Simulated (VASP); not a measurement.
Wanted: the native input for a VASP 6.6.1 run.

| Item | Value |
| --- | --- |
| Task | single point |
| Functional | PBEsol |
| Potentials or basis | VASP PAW PBE potentials, release 64 (Rh_pv, Ce, Ag) |
| Cutoff | 500 eV |
| k mesh | 6 × 6 × 6 |
| Occupations | fermi-dirac, width 0.1 eV |
| Spin | no spin polarisation |
| Dipole correction | no |
| Further INCAR settings | ALGO = Normal; EDIFF = 1e-06; NBANDS = 40 |

The structure of CeAg2Rh2 lies in POSCAR:

```
CeAg2Rh2
1.0
    0.0000000000      4.1409970000      0.0000000000
    4.1409970000      0.0000000000      0.0000000000
    2.0704980000      2.0704980000     -5.1872150000
Rh Ce Ag
2 1 2
Direct
    0.3780000000      0.3780000000      0.2440000000
    0.6220000000      0.6220000000      0.7560000000
    0.0000000000      0.0000000000      0.0000000000
    0.7500000000      0.2500000000      0.5000000000
    0.2500000000      0.7500000000      0.5000000000
```

The input as run:

INCAR

```
SYSTEM = CeAg2Rh2
  PREC = Accurate
  ENCUT = 500
  EDIFF = 1E-6
  ISMEAR = -1
  SIGMA = 0.1
  LREAL = .FALSE.
  LASPH = .TRUE.
  NELM = 200
  ALGO = Normal
  ISIF = 2
  LWAVE = .FALSE.
  LCHARG = .TRUE.
  GGA = PS
  LELF = .TRUE.
  LVHAR = .TRUE.
  NBANDS = 40
  GGA_COMPAT = .FALSE.
  LMAXMIX = 6
```

KPOINTS

```
Automatic mesh
0
G
  6 6 6
  0 0 0
```

Potentials or basis: VASP PAW PBE potentials, release 64 (Rh_pv, Ce, Ag).

The run is started by

```bash
$ cat potpaw_PBE.64/Rh_pv/POTCAR potpaw_PBE.64/Ce/POTCAR potpaw_PBE.64/Ag/POTCAR > POTCAR
$ mpirun -np 1 vasp_std > vasp.out
```

Results of the run:

```
Pressure               : 16.1 GPa
Largest force          : 4.483 eV/Å
Band gap on the k mesh : zero (bands 32 and 33 overlap by 0.26 eV)
```

Caveat: the cell stands under pressure; the PAW data sets were made with another functional, which shifts forces and pressure a little; spin-orbit coupling is left out, which moves the levels of the heavy elements; semilocal functionals describe open f shells poorly, which spoils levels, moments and volumes.

Wall time 6.5 min on 1 thread of Intel Xeon 8481C, on a shared host, peak memory 0.27 GiB.
